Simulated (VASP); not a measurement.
Wanted: the native input for a VASP 6.6.1 run.

```yaml
Task: single point
Functional: PBE
Potentials_or_basis: VASP PAW PBE potentials, release 64 (Sn_d, Zn, Cu, S)
Cutoff: 520 eV
k_mesh: 7 × 7 × 7
Occupations: fermi-dirac, width 0.05 eV
Spin: no spin polarisation
Dipole_correction: no
Further_INCAR_settings: ALGO = Normal; EDIFF = 1e-07; NBANDS = 46
```

The structure of ZnCu2SnS4 lies in POSCAR:

```
ZnCu2SnS4
1.0
   -2.7356472454      2.7356472454      5.4626392353
    2.7356472454     -2.7356472454      5.4626392353
    2.7356472454      2.7356472454     -5.4626392353
Sn Zn Cu S
1 1 2 4
Direct
    0.5000000000      0.5000000000      0.0000000000
    0.2500000000      0.7500000000      0.5000000000
    0.7500000000      0.2500000000      0.5000000000
    0.0000000000      0.0000000000      0.0000000000
    0.6368667474      0.6289229593      0.5245598920
    0.8876931446      0.3631332526     -0.0079437881
    0.1043630673      0.1123068554      0.4754401080
    0.3710770407      0.8956369327      1.0079437881
```

The input as run:

INCAR

```
SYSTEM = ZnCu2SnS4
  ALGO = Normal
  EDIFF = 1E-7
  ENCUT = 520
  GGA = PE
  ISIF = 2
  ISMEAR = -1
  LASPH = .True.
  LCHARG = .True.
  LELF = .True.
  LREAL = .False.
  LVHAR = .True.
  LWAVE = .False.
  NBANDS = 46
  NELM = 60
  PREC = Accurate
  SIGMA = 0.05
```

KPOINTS

```
k-points
0
Gamma
  7 7 7
  0 0 0
```

Potentials or basis: VASP PAW PBE potentials, release 64 (Sn_d, Zn, Cu, S).

Command:

```console
$ cat potpaw_PBE.64/Sn_d/POTCAR potpaw_PBE.64/Zn/POTCAR potpaw_PBE.64/Cu/POTCAR potpaw_PBE.64/S/POTCAR > POTCAR
$ mpirun -np 1 vasp_std > vasp.out
```

Results of the run:

The pressure is 0.0 GPa, the largest force is 0.033 eV/Å and the band gap on the k mesh is 0.07 eV.

Caveat: semilocal functionals underestimate gaps, and a narrow one can read as zero; spin-orbit coupling is left out, which moves the levels of the heavy elements.

Wall time 19 min on 1 thread of Intel(R) Xeon(R) Platinum 8488C (Sapphire Rapids), on a shared host, peak memory 0.6 GiB.
